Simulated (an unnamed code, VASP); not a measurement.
BeS in VASP and in the unnamed code

Contents of INCAR:

```
PREC     = Accurate       # precision mode
ENCUT    = 600            # plane-wave cutoff, eV
EDIFF    = 1E-6           # SCF threshold, eV
ISMEAR   = 0              # smearing method
SIGMA    = 0.02           # smearing width, eV
LREAL    = F              # projectors in reciprocal space
LASPH    = T              # aspherical terms in the spheres
NELM     = 120            # most SCF steps
ALGO     = Normal         # electronic algorithm
ISIF     = 2              # what is computed and relaxed
LWAVE    = F              # write WAVECAR
LCHARG   = F              # write CHGCAR
GGA      = CA             # functional
NBANDS   = 11             # bands
GGA_COMPAT= F
```

KPOINTS

```
regular mesh
0
Gamma
  8 8 8
```

The input POSCAR:

```
BeS
1.0
    0.0000000000      2.3980339669      2.3980339669
    2.3980339669      0.0000000000      2.3980339669
    2.3980339669      2.3980339669      0.0000000000
Be S
1 1
Direct
    0.0000000000      0.0000000000      0.0000000000
    0.2500000000      0.2500000000      0.2500000000
```

Input for the unnamed code:

```yaml
crystal:
  lattice:
    - [0.0, 2.3980339669, 2.3980339669]
    - [2.3980339669, 0.0, 2.3980339669]
    - [2.3980339669, 2.3980339669, 0.0]
  atoms:
    - { symbol: Be, position: [0.0, 0.0, 0.0] }
    - { symbol: S, position: [0.25, 0.25, 0.25] }
basis:
  ecutwfc: 420
kpoints:
  mp_grid: { grid: [8, 8, 8] }
  band_path:
    path:
      - [[0.0, 0.0, 0.0], [-0.5, -0.5, 0.0], [-0.375, -0.375, 0.25]]
      - [[-0.375, 0.0, 0.375], [0.0, 0.0, 0.0], [0.0, 0.0, 0.5], [-0.5, -0.25, 0.25], [-0.5, -0.5, 0.0]]
    npoints: 10
hamiltonian:
  xc: lda
  pseudopotentials: { kind: paw, paw: { folder: soft_1 } }
scf:
  occupations: { method: gaussian, width: 0.02 }
  n_extra_bands: 7
output:
  forces: true
  stress: true
  eigenvalues: true
```

Alike in both runs: task single point; functional LDA; k mesh 8 × 8 × 8; occupations gaussian, width 0.02 eV; no spin polarisation.

|  | VASP | unnamed code |
| --- | --- | --- |
| version | VASP 6.6.1 | unnamed code |
| potentials or method | VASP PAW LDA potentials, release 64 (Be, S), cutoff 600 eV | scalar-relativistic, plane waves, PAW |
| valence electrons in the cell | 8 | 8 |

|  | VASP | unnamed code | unnamed code less VASP |
| --- | --- | --- | --- |
| gap on the k mesh at the Fermi level (eV) | 2.83 | 2.83 | -0.006 |
| least direct gap on the mesh (eV) | 5.53 | 5.50 | -0.025 |
| pressure (GPa) | 0.1 | 0.0 | -0.09 |

LDA's correlation is that of Perdew and Zunger in VASP and of Perdew and Wang (1992) in the unnamed code.

Run times:

|  | VASP | unnamed code |
| --- | --- | --- |
| wall time | not given | 1.4 s |
| run on | 1 core | 4 threads |
| processor | Intel Xeon 8259CL | AMD EPYC 7R43 (Zen 3) |
| launch command | `mpirun -np 1 vasp_std > vasp.out` | `dft run input.yaml --threads 4 --pin off --max-ram 12288MiB --backend cpu --events-out ev --progress --plain --runs-dir out` |

Each time is that of a single run on a shared host, so it is rough. A run may also have computed things that aren't shown. The unnamed code was a development build.
